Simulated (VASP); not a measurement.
Input of a VASP 6.6.1 run:

The input INCAR:

```
  PREC = Accurate
  ENCUT = 520
  EDIFF = 1E-7
  ISMEAR = 0
  SIGMA = 0.05
  LREAL = False
  LASPH = True
  NELM = 100
  ALGO = Fast
  ISIF = 2
  LWAVE = False
  LCHARG = False
  GGA = PE
  NBANDS = 15
```

Contents of KPOINTS:

```
regular mesh
0
Gamma
  4 4 4
```

Contents of POSCAR:

```
RaSe
1.0
    0.0000000000      3.8777888768      3.8777888768
    3.8777888768      0.0000000000      3.8777888768
    3.8777888768      3.8777888768      0.0000000000
Ra Se
1 1
Direct
    0.0000000000      0.0000000000      0.0000000000
    0.2500000000      0.2500000000      0.2500000000
```

Potentials or basis: VASP PAW PBE potentials, release 64 (Ra_sv, Se).

Launch:

```console
$ cat potpaw_PBE.64/Ra_sv/POTCAR potpaw_PBE.64/Se/POTCAR > POTCAR
$ mpirun -np 1 vasp_std > vasp.out
```

(1) Estimate the band gap on the k mesh.

(2) Estimate the pressure.

Results:

(1) 1.89 eV (least direct gap 2.37 eV).

(2) -1.6 GPa.

Caveat: spin-orbit coupling is left out, which moves the levels of the heavy elements.

The PBE single point behind this (2 atoms in its input) took 57 s (wall time) on one MPI rank of Intel Xeon Platinum 8375C (Ice Lake). The host was shared with other jobs.
